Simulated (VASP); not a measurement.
CsH:

```
CELL_PARAMETERS angstrom
4.36823 0.00000 0.00000
-2.18411 3.78300 0.00000
0.00000 0.00000 7.84906
ATOMIC_POSITIONS crystal
Cs 0.00000 0.00000 0.00000
Cs 0.00000 0.00000 0.50000
H 0.33333 0.66667 0.25000
H 0.66667 0.33333 0.75000
```

Base run:

| Item | Value |
| --- | --- |
| Program | VASP 6.6.1 |
| Functional | r2SCAN |
| Potentials or basis | VASP PAW PBE potentials, release 64 (Cs_sv, H) |
| Cutoff | 550 eV |
| k mesh | 6 × 6 × 2 |
| Occupations | gaussian, width 0.01 eV |
| Spin | no spin polarisation |

Its results: band gap on the k mesh 2.59 eV; pressure 0.0 GPa.

After a change of settings the same cell gave: band gap on the k mesh 2.27 eV; pressure 0.3 GPa. Which change was it?
A. functional from r2SCAN to PBE; cutoff from 550 eV to 500 eV
B. k mesh from 6 × 6 × 2 to 3 × 3 × 2
C. functional from r2SCAN to PBEsol; cutoff from 550 eV to 500 eV; k mesh from 6 × 6 × 2 to 3 × 3 × 2

A.

Caveats: spin-orbit coupling is left out, which moves the levels of the heavy elements; the PAW data sets were made with another functional, which shifts forces and pressure a little (at least some runs).

Wall time of the runs with 4 atoms in the input: PBE single point, 15 s; PBEsol single point, 34 s; r2SCAN single point (2 runs), 2.1 to 2.6 min each. They ran on one MPI rank of Intel Xeon (Emerald Rapids) or Intel Xeon 8481C. Launch command: `mpirun -np 1 vasp_std > vasp.out`. This isn't a like-for-like benchmark. The hosts were shared with other jobs.
